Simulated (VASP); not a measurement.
# MgB2 (P6/mmm) in VASP: elastic constants with PBEsol

Aim: the elastic constants of MgB2 with PBEsol.

All numbers are computed with VASP 6.6.1; they aren't measurements. Logs are shortened: lines on timing, memory, paths and dates and some standing lists are left out, and cuts for length are marked.

## 1. The cell of the first run

The structure is hexagonal, space group P6/mmm (No. 191). Conventional cell: a = 2.995 Å, b = 2.995 Å, c = 3.354 Å, α = 90.00°, β = 90.00°, γ = 120.00°. Mg (site symmetry 6/mmm) has 12 B at 2.41 Å and 6 Mg at 3.00 Å within 3.2 Å. B (site symmetry -6m2) has 3 B at 1.73 Å within 2.3 Å.

## 2. Elastic constants, PBEsol

Contents of INCAR:

```
PREC = Accurate
ENCUT = 600
EDIFF = 1E-8
ISMEAR = -1
SIGMA = 0.1
LREAL = False
LASPH = True
NELM = 80
ALGO = Normal
ISIF = 3
LWAVE = False
LCHARG = False
GGA = PS
IBRION = 6
NFREE = 2
POTIM = 0.015
NSW = 1
```

Contents of KPOINTS:

```
Automatic mesh
0
Gamma
  16 16 12
```

Contents of POSCAR:

```
MgB2
1.0
    2.9951137153      0.0000000000      0.0000000000
   -1.4975568576      2.5938445646      0.0000000000
    0.0000000000      0.0000000000      3.3542978597
Mg B
1 2
Direct
    0.0000000000      0.0000000000      0.0000000000
    0.3333333333      0.6666666667      0.5000000000
    0.6666666667      0.3333333333      0.5000000000
```

Potentials or basis: VASP PAW PBE potentials, release 64 (Mg, B).

The run is started by

```sh
cat potpaw_PBE.64/Mg/POTCAR potpaw_PBE.64/B/POTCAR > POTCAR
mpirun -np 1 vasp_std > vasp.out
```

OUTCAR:

```text
PREC = Accurate
   ENCUT = 600
   EDIFF = 1E-8
   ISMEAR = -1
   LREAL = False
   LASPH = True
   NELM = 80
   ISIF = 3
   GGA = PS
   IBRION = 6
   NFREE = 2
   POTIM = 0.015
   NSW = 1

 ion  position               nearest neighbor table
   1  0.000  0.000  0.000-   2 2.41   3 2.41   2 2.41   3 2.41   2 2.41   2 2.41   3 2.41   3 2.41
                             3 2.41   3 2.41   2 2.41   2 2.41
   2  0.333  0.667  0.500-   3 1.73   3 1.73   3 1.73   1 2.41   1 2.41   1 2.41   1 2.41   1 2.41
                             1 2.41
   3  0.667  0.333  0.500-   2 1.73   2 1.73   2 1.73   1 2.41   1 2.41   1 2.41   1 2.41   1 2.41
                             1 2.41

  LATTYP: Found a hexagonal cell.
 ALAT       =     2.9951137153
 C/A-ratio  =     1.1199233747

  Lattice vectors:

 A1 = (   2.9951137153,   0.0000000000,   0.0000000000)
 A2 = (  -1.4975568576,   2.5938445646,   0.0000000000)
 A3 = (   0.0000000000,   0.0000000000,   3.3542978597)

Analysis of symmetry for initial positions (statically):
=====================================================================
 Subroutine PRICEL returns:
 Original cell was already a primitive cell.

 Routine SETGRP: Setting up the symmetry group for a
 hexagonal supercell.

 Subroutine GETGRP returns: Found 24 space group operations
 (whereof 24 operations were pure point group operations)
 out of a pool of 24 trial point group operations.

The static configuration has the point symmetry D_6h.

Analysis of symmetry for dynamics (positions and initial velocities):
=====================================================================
 Subroutine PRICEL returns:
 Original cell was already a primitive cell.

 Routine SETGRP: Setting up the symmetry group for a
 hexagonal supercell.

 Subroutine GETGRP returns: Found 24 space group operations
 (whereof 24 operations were pure point group operations)
 out of a pool of 24 trial point group operations.

The dynamic configuration has the point symmetry D_6h.

 Subroutine INISYM returns: Found 24 space group operations
 (whereof 24 operations are pure point group operations),
 and found     1 'primitive' translations

----------------------------------------------------------------------------------------

                                     Primitive cell

  volume of cell :      26.0591

  direct lattice vectors                    reciprocal lattice vectors
     2.995113715  0.000000000  0.000000000     0.333877140  0.192764056  0.000000000
    -1.497556858  2.593844565  0.000000000     0.000000000  0.385528113  0.000000000
     0.000000000  0.000000000  3.354297860     0.000000000  0.000000000  0.298124985

  length of vectors
     2.995113715  2.995113715  3.354297860     0.385528113  0.385528113  0.298124985

  position of ions in fractional coordinates (direct lattice)
     0.000000000  0.000000000  0.000000000
     0.333333333  0.666666667  0.500000000
     0.666666667  0.333333333  0.500000000

  ion indices of the primitive-cell ions
   primitive index   ion index
                 1           1
                 2           2
                 3           3

----------------------------------------------------------------------------------------

 KPOINTS: Automatic mesh

Automatic generation of k-mesh.
 Grid dimensions read from file:
 generate k-points for:   16   16   12

 Generating k-lattice:

[... 115 lines left out ...]
  Direction    XX          YY          ZZ          XY          YZ          ZX
  --------------------------------------------------------------------------------------
  -------------------------------------------------------------------------------------
  Total        2.4733633      2.4733633      2.4390618      0.0000000      0.0000000      0.0000000
  in kB      152.0686179    152.0686178    149.9596795      0.0000000      0.0000000      0.0000000
  external PRESSURE =     151.3656384 kB  Pullay stress =       0.0000000 kB
[... 92 lines left out ...]
  FREE ENERGIE OF THE ION-ELECTRON SYSTEM (eV)
  ---------------------------------------------------
  free  energy   TOTEN  =       -16.0842980307 eV

  energy  without entropy=      -16.0636568191  energy(sigma->0) =      -16.07397742

[... ionic steps 4 to 18 ...]

--------------------------------------- Ionic step       19  -------------------------------------------

 number of electron       8.0000000 magnetization

------------------------ aborting loop because EDIFF is reached ----------------------------------------
[... 69 lines left out ...]
--------------------------------------- Ionic step       21  -------------------------------------------

 number of electron       8.0000000 magnetization

 Free energy of the ion-electron system (eV)
  ---------------------------------------------------
  ext. energy  EPLUGINS =         0.00000000
  ---------------------------------------------------
  free energy    TOTEN  =       -16.13025971 eV

  energy without entropy =      -16.10935069  energy(sigma->0) =      -16.11980520

 E-fermi :   5.9574     XC(G=0): -11.4358

 val. band max:        5.9276031610   @ k =   0.3125   0.3125   0.2500
 cond. band min:       5.9577732789   @ k =   0.0625   0.0000   0.0000
 fundamental gap:      0.0301701178
 Fermi energy:         5.9573846379

 k-point     1 :       0.0000    0.0000    0.0000
  band No.  band energies     occupation
      1      -7.0690      2.00000
      2       3.0500      2.00000
      3       6.3276      0.04815
      4       6.3276      0.04815
      5       8.1972      0.00000
      6      12.5351      0.00000
      7      12.5351      0.00000
      8      14.9584      0.00000
[... 243 lines left out ...]
 k-point    24 :       0.2500    0.1875    0.0000
  band No.  band energies     occupation
      1      -4.4772      2.00000
      2       0.6290      2.00000
      3       1.9833      2.00000
      4       5.4776      1.98364
      5      10.6151      0.00000
      6      10.9737      0.00000
      7      13.4024      0.00000
      8      14.7732      0.00000

 [... further k-points ...]

------------------------ aborting loop because EDIFF is reached ----------------------------------------

  FORCE on cell =-STRESS in cart. coord.  units (eV):
  Direction    XX          YY          ZZ          XY          YZ          ZX
  --------------------------------------------------------------------------------------
  -------------------------------------------------------------------------------------
  Total        2.4750444      2.4750444      2.4395258      0.0000000     -0.0000000     -0.0000000
  in kB      152.1719780    152.1719780    149.9882053      0.0000000     -0.0000000     -0.0000000
  external PRESSURE =     151.4440537 kB  Pullay stress =       0.0000000 kB
[... 18 lines left out ...]
  FREE ENERGIE OF THE ION-ELECTRON SYSTEM (eV)
  ---------------------------------------------------
  free  energy   TOTEN  =       -16.1302597133 eV

  energy  without entropy=      -16.1093506884  energy(sigma->0) =      -16.11980520

 INTERNAL STRAIN TENSORS FROM STRAINED CELLS
 ============================================

 INTERNAL STRAIN TENSOR FOR ION    1 for displacements in x,y,z  (eV/Angst):
          X           Y           Z          XY          YZ          ZX
  --------------------------------------------------------------------------------
  x     0.00000     0.00000    -0.00000    -0.00000     0.00000    -0.00000
  y    -0.00000     0.00000     0.00000     0.00000     0.00000     0.00000
  z     0.00000     0.00000     0.00000     0.00000    -0.00000     0.00000

 INTERNAL STRAIN TENSORS FROM DISPLACED ATOMS
 ============================================

 INTERNAL STRAIN TENSOR FOR ION    1 for displacements in x,y,z  (eV/Angst):
          X           Y           Z          XY          YZ          ZX
  --------------------------------------------------------------------------------
  x     0.00000     0.00000     0.00000     0.00000     0.00000     0.00000
  y     0.00000     0.00000     0.00000     0.00000     0.00000     0.00000
  z     0.00000     0.00000     0.00000     0.00000     0.00000     0.00000

 INTERNAL STRAIN TENSOR FOR ION    3 for displacements in x,y,z  (eV/Angst):
          X           Y           Z          XY          YZ          ZX
  --------------------------------------------------------------------------------
  x     0.00000    -0.00000     0.00000     5.44470     0.00000     0.00000
  y     5.44470    -5.44470    -0.00000    -0.00000     0.00000     0.00000
  z     0.00000     0.00000     0.00000     0.00000     0.00000     0.00000

 Eigenvectors and eigenvalues of the dynamical matrix
 ----------------------------------------------------

   1 f  =   21.906521 THz   137.642731 2PiTHz  730.722887 cm-1    90.598051 meV
             X         Y         Z           dx          dy          dz
      0.000000  0.000000  0.000000    -0.000000   -0.000000    0.000000
     -0.000000  1.729230  1.677149    -0.000000   -0.000000   -0.707107
      1.497557  0.864615  1.677149     0.000000    0.000000    0.707107
[... 43 lines left out ...]
   9 f/i=    0.000516 THz     0.003240 2PiTHz    0.017203 cm-1     0.002133 meV
             X         Y         Z           dx          dy          dz
      0.000000  0.000000  0.000000     0.000000    0.000000   -0.727492
     -0.000000  1.729230  1.677149     0.000000    0.000000   -0.485157
      1.497557  0.864615  1.677149     0.000000    0.000000   -0.485157

--------------------------------------------------------------------------------------------------------

 ELASTIC MODULI CONTR FROM IONIC RELAXATION (kBar)
 Direction    XX          YY          ZZ          XY          YZ          ZX
 --------------------------------------------------------------------------------
 XX        -181.5122    181.5122      0.0000     -0.0000      0.0000     -0.0000
 YY         181.5122   -181.5122     -0.0000     -0.0000      0.0000      0.0000
 ZZ           0.0000     -0.0000     -0.0000     -0.0000      0.0000     -0.0000
 XY          -0.0000     -0.0000     -0.0000   -181.5122      0.0000     -0.0000
 YZ           0.0000      0.0000      0.0000      0.0000      0.0000      0.0000
 ZX          -0.0000      0.0000     -0.0000     -0.0000      0.0000     -0.0000
 --------------------------------------------------------------------------------

 TOTAL ELASTIC MODULI (kBar)
 Direction    XX          YY          ZZ          XY          YZ          ZX
 --------------------------------------------------------------------------------
 XX        5176.7781    790.6784    638.8750      0.0000      0.0000     -0.0000
 YY         790.6784   5176.7781    638.8750      0.0000      0.0000     -0.0000
 ZZ         638.8750    638.8750   3195.4445      0.0000      0.0000     -0.0000
 XY           0.0000      0.0000      0.0000   2193.0499      0.0000      0.0000
 YZ          -0.0000      0.0000      0.0000      0.0000   1091.4349      0.0000
 ZX           0.0000      0.0000     -0.0000      0.0000      0.0000   1091.4349
 --------------------------------------------------------------------------------
```

Wall time 7.7 min (1 thread of Intel Xeon 6975P-C (Granite Rapids), shared host); peak memory 0.56 GiB.

Results:

| Item | Value |
| --- | --- |
| Voigt bulk modulus | 212 GPa |
| Highest phonon frequency at Γ | 731 cm⁻¹ |

Phonon frequencies in cm⁻¹ (negative: imaginary):
| q point | frequencies |
| --- | --- |
| (0.000, 0.000, 0.000) | 0 0 0 399 399 486 711 711 731 |

Elastic tensor in Voigt notation (GPa, in the Cartesian axes of the cell as first typed):
```
533  94  79   0   0   0
 94 533  79   0   0   0
 79  79 335   0   0   0
  0   0   0 109   0   0
  0   0   0   0 109   0
  0   0   0   0   0 219
```

Clamped-ion elastic tensor (GPa):
```
551  76  79   0   0   0
 76 551  79   0   0   0
 79  79 335   0   0   0
  0   0   0 109   0   0
  0   0   0   0 109   0
  0   0   0   0   0 237
```

On the elastic constants: the cell is under a pressure of 15.1 GPa, the mean of the first three numbers on OUTCAR's first "in kB" line. With IBRION = 6, VASP's tables follow a convention in which the nine constants of the upper-left block (C11, C12, …, C33) lack the cell's pressure, while stability, moduli and sound speeds follow from the slopes of stress against strain, which include it. So 15.1 GPa was added to those nine, and the others, such as C44, are unchanged. That makes C11 533 GPa in place of 518, and the Voigt bulk modulus 212 GPa in place of 197. The table in the OUTCAR excerpt is as VASP printed it.

Caveat: the cell is under stress, which shifts elastic constants; the PAW data sets were made with another functional, which shifts forces and pressure a little.
